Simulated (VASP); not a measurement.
Here is a VASP 6.6.1 calculation.

Contents of INCAR:

```
SYSTEM = Ag
  PREC = Accurate
  ENCUT = 400
  EDIFF = 1E-8
  ISMEAR = -1
  SIGMA = 0.05
  LREAL = .False.
  LASPH = .True.
  NELM = 120
  ALGO = Normal
  ISIF = 2
  LWAVE = .False.
  LCHARG = .False.
  GGA = PS
  LEFG = .True.
  NBANDS = 54
  GGA_COMPAT = .False.
```

File KPOINTS:

```
Automatic mesh
0
Gamma
  3 3 3
  0 0 0
```

Contents of POSCAR:

```
Ag
1.0
    0.0000000000      4.0855000000      4.0855000000
    4.0855000000      0.0000000000      4.0855000000
    4.0855000000      4.0855000000      0.0000000000
Ag
8
Direct
    0.0000000000      0.0000000000      0.0000000000
    0.0000000000      0.0000000000      0.5000000000
    0.0000000000      0.5000000000      0.0000000000
    0.0000000000      0.5000000000      0.5000000000
    0.5000000000      0.0000000000      0.0000000000
    0.5000000000      0.0000000000      0.5000000000
    0.5000000000      0.5000000000      0.0000000000
    0.5000000000      0.5000000000      0.5000000000
```

Potentials or basis: VASP PAW PBE potentials, release 64 (Ag).

Run with:

```bash
$ cat potpaw_PBE.64/Ag/POTCAR > POTCAR
$ mpirun -np 1 vasp_std > vasp.out
```

(1) What does it give for the pressure?

(2) Predict the band gap on the k mesh.

Answers

(1) -2.3 GPa.

(2) zero (bands 44 and 45 overlap by 1.09 eV).

Caveat: the k points lie up to 0.44 Å⁻¹ apart, too coarse for converged energies and pressures of a metal; the PAW data sets were made with another functional, which shifts forces and pressure a little.

Timing: the VASP run behind this (8 atoms in its input) needed 36 s on one MPI rank of Intel Xeon 8481C. The host was shared, so the time is rough.
